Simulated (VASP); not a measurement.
Runs of VASP 6.6.1 on PbS. The structure is that of space group Fm-3m (No. 225), or close to it. The cells are those of the table. 

```tsv
cell	gap on the mesh (eV)	pressure (GPa)
a = 4.297 Å, angles 60.0°, 2 atoms	0.60	-1.7
a = 4.330 Å, angles 60.0°, 2 atoms	0.67	(c)
a = 4.049 Å, angles 60.0°, 2 atoms	0.08	9.6
a = 4.159 Å, angles 60.0°, 2 atoms	0.27	(b)
a = 4.087 Å, angles 60.0°, 2 atoms	0.04	7.8
a = 4.123 Å, angles 60.0°, 2 atoms	0.16	(a)
```

Alike in all rows: task single point; level PBE; potentials or basis VASP PAW PBE potentials, release 64 (Pb_d, S); no spin polarisation; k mesh 6 × 6 × 6; cutoff (eV) 500; smearing gaussian 0.01 eV.

**Question.** Fill in the values left out.

**Answer.** (a) 5.7; (b) 3.8; (c) -2.7.

Caveats: spin-orbit coupling is left out, which moves the levels of the heavy elements; the cell stands under pressure (at least some runs).

A k mesh can miss the band edges, and the runs leave out spin-orbit coupling on Pb.

Timing: 6 timed runs behind this (PBE single point; inputs of 2 atoms) took 6.9 to 12 s of wall time each (median 10 s), on one MPI rank of Intel Xeon (Emerald Rapids) or Intel Xeon 8481C. Launch command: `mpirun -np 1 vasp_std > vasp.out`. The hosts were shared, so the times are rough.
